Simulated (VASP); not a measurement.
CdI2: single point with PBE+D4

CdI2, a slab with vacuum:

```
I Cd
1.0
     4.29511    0.00000    0.00000
    -2.14755    3.71967    0.00000
     0.00000    0.00000   29.24000
I Cd
2 1
Direct
  0.33333 0.66667 0.25698
  0.66667 0.33333 0.37388
  0.00000 0.00000 0.31548
```

| Property | Result |
| --- | --- |
| Program | VASP 6.6.1 |
| Task | single point |
| Functional | PBE |
| Dispersion | D4 |
| Potentials or basis | VASP PAW PBE potentials, release 64 (I, Cd) |
| Cutoff | 400 eV |
| k mesh | 12 × 12 × 1 |
| Occupations | gaussian, width 0.04 eV |
| Spin | no spin polarisation |

* Largest force: 0.027 eV/Å
* Band gap on the k mesh: 2.50 eV (least direct gap 2.68 eV)
* Dispersion energy per atom: -0.269 eV

Forces on the atoms (eV/Å):
```
I    0.000  0.000 -0.018
I    0.000  0.000  0.027
Cd   0.000  0.000 -0.009
```

Levels at points of the mesh, in eV from the valence-band top:
```tsv
k point	band 9	band 10	band 11	band 12	band 13	band 14	band 15	band 16	band 17	band 18
(0.00, 0.00, 0.00)	-0.74	-0.27	-0.27	-0.01	-0.01	2.85	4.53	5.97	6.04	6.27
(0.50, 0.00, 0.00)	-2.74	-1.40	-1.29	-0.40	-0.18	2.50	5.16	6.39	6.39	6.97
```

It took 3.1 min on 1 thread of Intel(R) Xeon(R) Processor (Emerald Rapids) (shared host), peak memory 0.43 GiB.

Caveat: spin-orbit coupling is left out, which moves the levels of the heavy elements.
